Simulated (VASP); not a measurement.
Write the native input for VASP 6.6.1 that does the following.

```
Task                   : single point
Functional             : LDA
Potentials or basis    : VASP PAW LDA potentials, release 64 (Se)
Cutoff                 : 520 eV
k mesh                 : 18 × 18 × 18
Occupations            : gaussian, width 0.15 eV
Spin                   : no spin polarisation
Dipole correction      : no
Further INCAR settings : ALGO = Normal; EDIFF = 1e-07; NBANDS = 9
```

The structure of Se lies in POSCAR:

```
Se
1.0
    2.5040530450      0.0000000000      0.0000000000
    0.0000000000      2.5040530450      0.0000000000
    0.0000000000      0.0000000000      3.5407310056
Se
1
Direct
    0.0000000000      0.0000000000      0.0000000000
```

This cell differs from its parent crystal: ratio of the length along z to the lengths across it x 1.414, volume and fractional coordinates fixed.

These files were run (other wordings do the same):

INCAR

```
PREC = Accurate
ENCUT = 520
EDIFF = 1E-7
ISMEAR = 0
SIGMA = 0.15
LREAL = False
LASPH = True
NELM = 100
ALGO = Normal
ISIF = 2
LWAVE = False
LCHARG = False
GGA = CA
NBANDS = 9
```

KPOINTS

```
Automatic mesh
0
Gamma
  18 18 18
```

Potentials or basis: VASP PAW LDA potentials, release 64 (Se).

Launch:

```bash
$ cat potpaw_LDA.64/Se/POTCAR > POTCAR
$ mpirun -np 1 vasp_std > vasp.out
```

It gave:

```yaml
Pressure: 9.2 GPa
Band_gap_on_the_k_mesh: zero (bands 3 and 4 overlap by 6.69 eV)
```

Caveat: the stress differs along the axes, from -0 to 14 GPa.

Wall time 60 s on 1 thread of Intel(R) Xeon(R) Platinum 8488C (Sapphire Rapids), with other jobs on the host, peak memory 0.2 GiB.
